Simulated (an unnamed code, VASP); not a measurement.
**ZnSe in VASP and in the unnamed code**

```
Zn Se
1.0
     0.00000    2.49400    2.49400
     2.49400    0.00000    2.49400
     2.49400    2.49400    0.00000
Zn Se
1 1
Direct
  0.00000 0.00000 0.00000
  0.50000 0.50000 0.50000
```

Alike in both runs: task relaxation of cell and atoms; functional PBE; k mesh 14 × 14 × 14; occupations fermi-dirac, width 0.08 eV; no spin polarisation.

```csv
,VASP,unnamed code
version,VASP 6.6.1,unnamed code
potentials or method,"VASP PAW PBE potentials, release 64 (Zn, Se)","PAW with the unnamed code's default frozen-core files, scalar-relativistic"
plane-wave cutoff (eV),600,420
valence electrons in the cell,18,28
```

The unnamed code gave:

```
relaxed volume (Å³/atom)                                     : 19.33
relaxed cell length with the largest relative difference (Å) : 3.795
```

Problem. What did VASP give for the same quantities?

Solution. Relaxed volume (Å³/atom): 19.39; relaxed cell length with the largest relative difference (Å): 3.799.

VASP's potentials hold 18 valence electrons a cell and the unnamed code's 28, so a difference there can come from the potentials and not from the codes.

Noted on VASP's run: the volume moved by over 15 %.

How long it took:

|  | VASP | unnamed code |
| --- | --- | --- |
| wall time | not given | 15 s |
| run on | 1 core | 1 thread |
| processor | AMD EPYC 9R45 (Zen 5) | Intel Xeon Platinum 8488C (Sapphire Rapids) |
| launch command | `mpirun -np 1 vasp_std > vasp.out` | `dft run input.yaml --threads 1 --pin off --max-ram 3584MiB --backend cpu --events-out ev --progress --plain --runs-dir out` |

Each time is that of a single run on a host shared with other jobs, which can slow it. The unnamed code's time covers its whole relaxation, of 6 steps. The unnamed code was a development build. These times show the scale of the cost.
